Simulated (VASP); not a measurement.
Write the native input for VASP 6.6.1 that does the following.

| Property | Result |
| --- | --- |
| Task | relaxation of cell and atoms |
| Functional | PBE |
| Potentials or basis | VASP PAW PBE potentials, release 64 (Si, Se) |
| Cutoff | 500 eV |
| k mesh | 3 × 3 × 3 |
| Occupations | gaussian, width 0.2 eV |
| Spin | no spin polarisation |
| Dipole correction | no |
| Further INCAR settings | ALGO = Normal; EDIFF = 1e-07; IBRION = 2; EDIFFG = -0.08; NSW = 36; ISIF = 3 |

The structure of Si4Se3 lies in POSCAR:

```
Si4Se3
1.0
    3.2415153000      1.8714897300      4.8545115500
   -3.2415153000      1.8714897300      4.8545115500
    0.0000000000     -3.7429794600      4.8545115500
Si Se
4 3
Direct
    0.0000000000      0.0000000000      0.5000000000
    0.5000000000      0.0000000000      0.0000000000
    0.0000000000      0.5000000000      0.0000000000
    0.5000000000      0.5000000000      0.5000000000
    0.2934383200      0.2934383200      0.2934383200
    0.7065616800      0.7065616800      0.7065616800
    0.0000000000      0.0000000000      0.0000000000
```

The cell was generated, and may not be a known phase.

The input as run:

INCAR

```
  PREC = Accurate
  ENCUT = 500
  EDIFF = 1E-7
  ISMEAR = 0
  SIGMA = 0.2
  LREAL = F
  LASPH = T
  NELM = 120
  ALGO = Normal
  ISIF = 3
  LWAVE = F
  LCHARG = F
  GGA = PE
  IBRION = 2
  NSW = 36
  EDIFFG = -0.08
  GGA_COMPAT = F
  NELMIN = 4
```

KPOINTS

```
Automatic mesh
0
Gamma
  3 3 3
```

Potentials or basis: VASP PAW PBE potentials, release 64 (Si, Se).

Command:

```sh
$ cat potpaw_PBE.64/Si/POTCAR potpaw_PBE.64/Se/POTCAR > POTCAR
$ mpirun -np 1 vasp_std > vasp.out
```

It gave:

```
Relaxed volume                        : 19.23 Å³/atom
Relaxed cell                          : a = 5.544 Å, b = 5.544 Å, c = 5.544 Å, α = 65.38°, β = 65.38°, γ = 65.38°
Space group after relaxing (to 0.1 Å) : R-3m (No. 166)
Energy gained by relaxing             : 259.3 meV/atom
Ionic steps                           : 10
Pressure after relaxing               : -0.3 GPa
Largest force after relaxing          : 0.076 eV/Å
Band gap on the k mesh                : zero (bands 17 and 18 overlap by 0.10 eV)
```

Caveat: the k points lie up to 0.43 Å⁻¹ apart in the final cell; the volume moved by over 15 % at a fixed basis, so the end points are rough; the relaxation stopped at a loose force limit of 0.08 eV/Å, so its end isn't a converged minimum.

Wall time 5.2 min on 1 thread of Intel(R) Xeon(R) Processor (Emerald Rapids), on a shared host, peak memory 0.33 GiB.
